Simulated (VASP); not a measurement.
# Fe (P-1) in VASP: single point with PBEsol+U

Aim: the single point of Fe with PBEsol+U.

Program: VASP 6.6.1. These are calculated values, not measurements. Logs are shortened: lines on timing, memory, paths and dates and some standing lists are left out, and cuts for length are marked.

## (1) The cell of the first run

The typed cell holds 2 atoms: a = 2.415 Å, b = 2.647 Å, c = 4.273 Å, α = 89.96°, β = 89.90°, γ = 63.01°.

## (2) Single point, PBEsol+U, collinear spin, ferromagnetic start

File POSCAR:

```
Fe
1.0
    2.4153734936      0.0000000000      0.0000000000
    1.2012560615      2.3586740141      0.0000000000
    0.0072576999     -0.0001609533      4.2730867543
Fe
2
Direct
    0.1369953700      0.2294846600      0.2499991000
    0.8630046300      0.7705153400      0.7500009000
```

File INCAR.step1:

```
PREC     = Accurate       # precision mode
ENCUT    = 520            # plane-wave cutoff, eV
EDIFF    = 1E-6           # SCF threshold, eV
ISMEAR   = -1             # smearing method
SIGMA    = 0.05           # smearing width, eV
LREAL    = F              # projectors in reciprocal space
LASPH    = T              # aspherical terms in the spheres
NELM     = 200            # most SCF steps
ALGO     = Normal         # electronic algorithm
ISIF     = 2              # what is computed and relaxed
LWAVE    = F              # write WAVECAR
LCHARG   = T              # write CHGCAR
ISPIN    = 2              # spin polarisation
MAGMOM   = 3 3            # initial moments
LMAXMIX  = 4              # l up to which the mixer works
LDAU     = T              # DFT+U
LDAUTYPE = 2            
LDAUL    = 2              # shell
LDAUU    = 2              # U, eV
LDAUJ    = 0            
LDAUPRINT= 1            
GGA      = PS             # functional
NBANDS   = 19             # bands
GGA_COMPAT= F            
NEDOS    = 2001           # points of the DOS
LORBIT   = 11             # projections on sites
```

File KPOINTS.step1:

```
regular mesh
0
Gamma
  12 11 6
```

File INCAR.step2:

```
PREC     = Accurate       # precision mode
ENCUT    = 520            # plane-wave cutoff, eV
EDIFF    = 1E-6           # SCF threshold, eV
ISMEAR   = -5             # smearing method
SIGMA    = 0.05           # smearing width, eV
LREAL    = F              # projectors in reciprocal space
LASPH    = T              # aspherical terms in the spheres
NELM     = 200            # most SCF steps
ALGO     = Normal         # electronic algorithm
ISIF     = 2              # what is computed and relaxed
LWAVE    = F              # write WAVECAR
LCHARG   = F              # write CHGCAR
ISPIN    = 2              # spin polarisation
MAGMOM   = 3 3            # initial moments
LORBIT   = 11             # projections on sites
LMAXMIX  = 4              # l up to which the mixer works
LDAU     = T              # DFT+U
LDAUTYPE = 2            
LDAUL    = 2              # shell
LDAUU    = 2              # U, eV
LDAUJ    = 0            
LDAUPRINT= 1            
GGA      = PS             # functional
NBANDS   = 19             # bands
NEDOS    = 2001           # points of the DOS
ICHARG   = 11             # starting density
GGA_COMPAT= F
```

File KPOINTS.step2:

```
regular mesh
0
Gamma
  18 17 9
```

Potentials or basis: VASP PAW PBE potentials, release 64 (Fe).

Command:

```bash
$ cat potpaw_PBE.64/Fe/POTCAR > POTCAR
$ cp INCAR.step1 INCAR
$ cp KPOINTS.step1 KPOINTS
$ mpirun -np 1 vasp_std > vasp.out
$ cp INCAR.step2 INCAR
$ cp KPOINTS.step2 KPOINTS
$ mpirun -np 1 vasp_std > vasp.out
```

OUTCAR:

```text
PREC = Accurate
   ENCUT = 520
   EDIFF = 1E-6
   ISMEAR = -5
   LREAL = F
   LASPH = T
   NELM = 200
   ISIF = 2
   ISPIN = 2
   LORBIT = 11
   GGA = PS
   ICHARG = 11

 ion  position               nearest neighbor table
   1  0.137  0.229  0.250-   2 2.49   2 2.49   2 2.68   2 2.68   2 2.68   2 2.69
   2  0.863  0.771  0.750-   1 2.49   1 2.49   1 2.68   1 2.68   1 2.68   1 2.69

  LATTYP: Found a triclinic cell.
 ALAT       =     2.4153734936
 B/A-ratio  =     1.0958772326
 C/A-ratio  =     1.7691230496
 COS(alpha) =     0.0007372433
 COS(beta)  =     0.0016984653
 COS(gamma) =     0.4538260193

  Lattice vectors:

 A1 = (   2.4153734936,   0.0000000000,   0.0000000000)
 A2 = (   1.2012560615,   2.3586740141,   0.0000000000)
 A3 = (   0.0072576999,  -0.0001609533,   4.2730867543)

Analysis of symmetry for initial positions (statically):
=====================================================================
 Subroutine PRICEL returns:
 Original cell was already a primitive cell.

 Routine SETGRP: Setting up the symmetry group for a
 triclinic supercell.

 Subroutine GETGRP returns: Found  2 space group operations
 (whereof  2 operations were pure point group operations)
 out of a pool of  2 trial point group operations.

The static configuration has the point symmetry S_2 .

Analysis of symmetry for dynamics (positions and initial velocities):
=====================================================================
 Subroutine PRICEL returns:
 Original cell was already a primitive cell.

 Routine SETGRP: Setting up the symmetry group for a
 triclinic supercell.

 Subroutine GETGRP returns: Found  2 space group operations
 (whereof  2 operations were pure point group operations)
 out of a pool of  2 trial point group operations.

The dynamic configuration has the point symmetry S_2 .

Analysis of structural, dynamic, and magnetic symmetry:
=====================================================================
 Subroutine PRICEL returns:
 Original cell was already a primitive cell.

 Routine SETGRP: Setting up the symmetry group for a
 triclinic supercell.

 Subroutine GETGRP returns: Found  2 space group operations
 (whereof  2 operations were pure point group operations)
 out of a pool of  2 trial point group operations.

The overall configuration has the point symmetry S_2 .

 Subroutine INISYM returns: Found  2 space group operations
 (whereof  2 operations are pure point group operations),
 and found     1 'primitive' translations

----------------------------------------------------------------------------------------

                                     Primitive cell

  volume of cell :      24.3441

  direct lattice vectors                    reciprocal lattice vectors
     2.415373494  0.000000000  0.000000000     0.414014645 -0.210854743 -0.000711133
     1.201256062  2.358674014  0.000000000     0.000000000  0.423967023  0.000015969
     0.007257700 -0.000160953  4.273086754     0.000000000  0.000000000  0.234022864

  length of vectors
     2.415373494  2.646952820  4.273092921     0.464616352  0.423967023  0.234022864

  position of ions in fractional coordinates (direct lattice)
     0.136995370  0.229484660  0.249999100
     0.863004630  0.770515340  0.750000900

  ion indices of the primitive-cell ions
   primitive index   ion index
                 1           1
                 2           2
[... 126 lines left out ...]
 -0.0009 -0.0000  0.0037 -0.0000  0.9116

spin component  2

  0.2663  0.0000 -0.0010 -0.0000 -0.0006
  0.0000  0.3022  0.0000 -0.0008 -0.0000
 -0.0010  0.0000  0.4376 -0.0003 -0.1011
 -0.0000 -0.0008 -0.0003  0.1942  0.0002
 -0.0006 -0.0000 -0.1011  0.0002  0.4399

 occupancies and eigenvectors

  o =  0.1942  v =  0.0000  0.0000  0.0000  0.0000  0.0000 -0.0001 -0.0076 -0.0012 -1.0000  0.0003      0.0000  0.0000  0.0000  0.0000  0.0000  0.0000  0.0000  0.0000  0.0000  0.0000
  o =  0.2663  v =  0.0000  0.0000  0.0000  0.0000  0.0000  0.9999 -0.0009  0.0121 -0.0001  0.0107      0.0000  0.0000  0.0000  0.0000  0.0000  0.0000  0.0000  0.0000  0.0000  0.0000
  o =  0.3022  v =  0.0000  0.0000  0.0000  0.0000  0.0000 -0.0009 -1.0000 -0.0000  0.0076 -0.0002      0.0000  0.0000  0.0000  0.0000  0.0000  0.0000  0.0000  0.0000  0.0000  0.0000
  o =  0.3377  v =  0.0000  0.0000  0.0000  0.0000  0.0000 -0.0161 -0.0001  0.7109 -0.0006  0.7031      0.0000  0.0000  0.0000  0.0000  0.0000  0.0000  0.0000  0.0000  0.0000  0.0000
  o =  0.5398  v =  0.0000  0.0000  0.0000  0.0000  0.0000 -0.0009  0.0001  0.7032 -0.0011 -0.7110      0.0000  0.0000  0.0000  0.0000  0.0000  0.0000  0.0000  0.0000  0.0000  0.0000
  o =  0.9063  v =  0.0096  0.0003  0.8225 -0.0009 -0.5687  0.0000  0.0000  0.0000  0.0000  0.0000      0.0000  0.0000  0.0000  0.0000  0.0000  0.0000  0.0000  0.0000  0.0000  0.0000
  o =  0.9139  v = -0.2789 -0.0039 -0.5439 -0.0010 -0.7914  0.0000  0.0000  0.0000  0.0000  0.0000      0.0000  0.0000  0.0000  0.0000  0.0000  0.0000  0.0000  0.0000  0.0000  0.0000
  o =  0.9159  v = -0.0040 -0.9996  0.0033  0.0283  0.0040  0.0000  0.0000  0.0000  0.0000  0.0000      0.0000  0.0000  0.0000  0.0000  0.0000  0.0000  0.0000  0.0000  0.0000  0.0000
  o =  0.9184  v = -0.9603  0.0053  0.1662  0.0006  0.2241  0.0000  0.0000  0.0000  0.0000  0.0000      0.0000  0.0000  0.0000  0.0000  0.0000  0.0000  0.0000  0.0000  0.0000  0.0000
  o =  0.9262  v =  0.0004  0.0283  0.0000  0.9996 -0.0016  0.0000  0.0000  0.0000  0.0000  0.0000      0.0000  0.0000  0.0000  0.0000  0.0000  0.0000  0.0000  0.0000  0.0000  0.0000

atom =   2  type =  1  l = 2

 onsite density matrix

spin component  1

  0.9181 -0.0000 -0.0008  0.0000 -0.0009
 -0.0000  0.9159 -0.0000  0.0003 -0.0000
 -0.0008 -0.0000  0.9089  0.0000  0.0037
  0.0000  0.0003  0.0000  0.9262 -0.0000
 -0.0009 -0.0000  0.0037 -0.0000  0.9116

spin component  2

  0.2663  0.0000 -0.0010 -0.0000 -0.0006
  0.0000  0.3022  0.0000 -0.0008 -0.0000
 -0.0010  0.0000  0.4376 -0.0003 -0.1011
 -0.0000 -0.0008 -0.0003  0.1942  0.0002
 -0.0006 -0.0000 -0.1011  0.0002  0.4399

 occupancies and eigenvectors

  o =  0.1942  v =  0.0000  0.0000  0.0000  0.0000  0.0000 -0.0001 -0.0076 -0.0012 -1.0000  0.0003      0.0000  0.0000  0.0000  0.0000  0.0000  0.0000  0.0000  0.0000  0.0000  0.0000
  o =  0.2663  v =  0.0000  0.0000  0.0000  0.0000  0.0000  0.9999 -0.0009  0.0121 -0.0001  0.0107      0.0000  0.0000  0.0000  0.0000  0.0000  0.0000  0.0000  0.0000  0.0000  0.0000
  o =  0.3022  v =  0.0000  0.0000  0.0000  0.0000  0.0000 -0.0009 -1.0000 -0.0000  0.0076 -0.0002      0.0000  0.0000  0.0000  0.0000  0.0000  0.0000  0.0000  0.0000  0.0000  0.0000
  o =  0.3377  v =  0.0000  0.0000  0.0000  0.0000  0.0000 -0.0161 -0.0001  0.7109 -0.0006  0.7031      0.0000  0.0000  0.0000  0.0000  0.0000  0.0000  0.0000  0.0000  0.0000  0.0000
  o =  0.5398  v =  0.0000  0.0000  0.0000  0.0000  0.0000 -0.0009  0.0001  0.7032 -0.0011 -0.7110      0.0000  0.0000  0.0000  0.0000  0.0000  0.0000  0.0000  0.0000  0.0000  0.0000
  o =  0.9063  v =  0.0096  0.0003  0.8225 -0.0009 -0.5687  0.0000  0.0000  0.0000  0.0000  0.0000      0.0000  0.0000  0.0000  0.0000  0.0000  0.0000  0.0000  0.0000  0.0000  0.0000
  o =  0.9139  v = -0.2789 -0.0039 -0.5439 -0.0010 -0.7914  0.0000  0.0000  0.0000  0.0000  0.0000      0.0000  0.0000  0.0000  0.0000  0.0000  0.0000  0.0000  0.0000  0.0000  0.0000
  o =  0.9159  v = -0.0040 -0.9996  0.0033  0.0283  0.0040  0.0000  0.0000  0.0000  0.0000  0.0000      0.0000  0.0000  0.0000  0.0000  0.0000  0.0000  0.0000  0.0000  0.0000  0.0000
  o =  0.9184  v = -0.9603  0.0053  0.1662  0.0006  0.2241  0.0000  0.0000  0.0000  0.0000  0.0000      0.0000  0.0000  0.0000  0.0000  0.0000  0.0000  0.0000  0.0000  0.0000  0.0000
  o =  0.9262  v =  0.0004  0.0283  0.0000  0.9996 -0.0016  0.0000  0.0000  0.0000  0.0000  0.0000      0.0000  0.0000  0.0000  0.0000  0.0000  0.0000  0.0000  0.0000  0.0000  0.0000

 number of electron      16.0000002 magnetization       5.6691088

 Free energy of the ion-electron system (eV)
  ---------------------------------------------------
  ext. energy  EPLUGINS =         0.00000000
  ---------------------------------------------------
  free energy    TOTEN  =       -14.32860763 eV

  energy without entropy =      -14.32860763  energy(sigma->0) =      -14.32860763

 E-fermi :   5.4875     XC(G=0): -12.8497

 val. band max:        5.5148541166   @ k =   0.0000   0.4706   0.4444
 cond. band min:       5.3567113306   @ k =   0.2778   0.3529   0.4444
 fundamental gap:     -0.1581427860
 Fermi energy:         5.4875429080

 spin component 1

 k-point     1 :       0.0000    0.0000    0.0000
  band No.  band energies     occupation
      1      -3.1468      1.00000
      2      -0.2416      1.00000
      3       1.4841      1.00000
      4       1.5859      1.00000
      5       2.1580      1.00000
      6       2.1786      1.00000
[... 517 lines left out ...]
     18      25.0054      0.00000
     19      26.2184      0.00000

 [... further k-points ...]

 Fermi energy:         5.4875429080

 spin component 2

 k-point     1 :       0.0000    0.0000    0.0000
  band No.  band energies     occupation
      1      -2.8213      1.00000
      2       1.9427      1.00000
      3       4.5736      1.00000
      4       4.7567      1.00000
      5       5.0341      1.00000
      6       6.0421      0.00000
[... 517 lines left out ...]
     18      25.9079      0.00000
     19      27.4093      0.00000

 [... further k-points ...]

------------------------ aborting loop because EDIFF is reached ----------------------------------------

  FORCE on cell =-STRESS in cart. coord.  units (eV):
  Direction    XX          YY          ZZ          XY          YZ          ZX
  --------------------------------------------------------------------------------------
  -------------------------------------------------------------------------------------
  Total       -0.6107859     -0.4351482     -0.4322437      0.0155672      0.0013198      0.0044091
  in kB      -40.1981116    -28.6387392    -28.4475773      1.0245369      0.0868619      0.2901796
  external PRESSURE =     -32.4281427 kB  Pullay stress =       0.0000000 kB

 VOLUME and BASIS-vectors are now :
 -----------------------------------------------------------------------------
  energy-cutoff  :      520.00
  volume of cell :       24.34
      direct lattice vectors                 reciprocal lattice vectors
     2.415373494  0.000000000  0.000000000     0.414014645 -0.210854743 -0.000711133
     1.201256062  2.358674014  0.000000000     0.000000000  0.423967023  0.000015969
     0.007257700 -0.000160953  4.273086754     0.000000000  0.000000000  0.234022864

 POSITION                                       TOTAL-FORCE (eV/Angst)
 -----------------------------------------------------------------------------------
      0.60838      0.54124      1.06827         0.013141     -0.017035     -0.000609
      3.01551      1.81727      3.20482        -0.013141      0.017035      0.000609
 -----------------------------------------------------------------------------------
    total drift:                                0.000000     -0.000000      0.000000

  FREE ENERGIE OF THE ION-ELECTRON SYSTEM (eV)
  ---------------------------------------------------
  free  energy   TOTEN  =       -14.3286076345 eV

  energy  without entropy=      -14.3286076345  energy(sigma->0) =      -14.32860763

 total charge

# of ion       s       p       d       tot
------------------------------------------
    1        0.477   0.494   6.199   7.170
    2        0.477   0.494   6.199   7.170
--------------------------------------------------
tot          0.953   0.989  12.399  14.341

 magnetization (x)

# of ion       s       p       d       tot
------------------------------------------
    1       -0.018  -0.064   2.923   2.841
    2       -0.018  -0.064   2.923   2.841
--------------------------------------------------
tot         -0.036  -0.129   5.846   5.681
```

Run time: 11 min. Hardware: 1 thread of Intel Xeon Platinum 8488C (Sapphire Rapids), shared host; peak memory 0.9 GiB.

What came out:

```yaml
Net_moment: 5.67 μB per cell
Site_moments: Fe +2.84 μB
Valence_electrons_inside_the_program's_atomic_spheres: Fe 7.17
```

Eigenvalues of the final occupation matrices:
| site | spin | trace | eigenvalues |
| --- | --- | --- | --- |
| site 1 d | 1 | 4.58 | 0.91 0.91 0.92 0.92 0.93 |
| site 1 d | 2 | 1.64 | 0.19 0.27 0.30 0.34 0.54 |
| site 2 d | 1 | 4.58 | 0.91 0.91 0.92 0.92 0.93 |
| site 2 d | 2 | 1.64 | 0.19 0.27 0.30 0.34 0.54 |

Caveat: the PAW data sets were made with another functional, which shifts forces and pressure a little; the U is typed as a test and isn't derived for this compound. The state reached can hang on the start; a lower one may exist.
